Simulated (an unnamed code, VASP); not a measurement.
YTaP2: VASP beside the unnamed code

```
CELL_PARAMETERS angstrom
4.23979 0.00000 0.00000
-2.11989 3.67176 0.00000
0.00000 0.00000 6.92357
ATOMIC_POSITIONS crystal
Y 0.66667 0.33333 0.50000
Ta 0.33333 0.66667 0.00000
P 0.33333 0.66667 0.37500
P 0.66667 0.33333 0.87500
```

Alike in both runs: task relaxation of cell and atoms; functional PBE; k mesh 6 × 6 × 4; occupations gaussian, width 0.1 eV; no spin polarisation.

```csv
,VASP,unnamed code
version,VASP 6.6.1,unnamed code
potentials or method,"VASP PAW PBE potentials, release 64 (Y_sv, Ta_pv, P), cutoff 600 eV","scalar-relativistic, plane waves, PAW"
valence electrons in the cell,32,34
```

```tsv
	VASP	unnamed code	unnamed code less VASP
gap on the k mesh at the Fermi level, each at its own relaxed structure (eV)	none	none	-
relaxed volume (Å³/atom)	22.73	22.69	-0.040
relaxed cell length with the largest relative difference (Å)	5.219	5.215	-0.0041
```

A gap of «none» marks a metal or a gap that the smearing closes. VASP's potentials hold 32 valence electrons a cell and the unnamed code's 34, so a difference there can come from the potentials and not from the codes.

Spin-orbit coupling is off throughout. Noted on VASP's run: the volume moved by over 15 %.

Run times:

- unnamed code: 71 s of wall time on 1 thread of an Arm Neoverse V2, started by `dft run input.yaml --threads 1 --pin off --max-ram 2560MiB --backend cpu --events-out ev --progress --plain --runs-dir out`.

Each run was timed once on a host shared with other jobs, which can slow it. The unnamed code's time covers its whole relaxation, of 12 steps. The unnamed code was a development build.
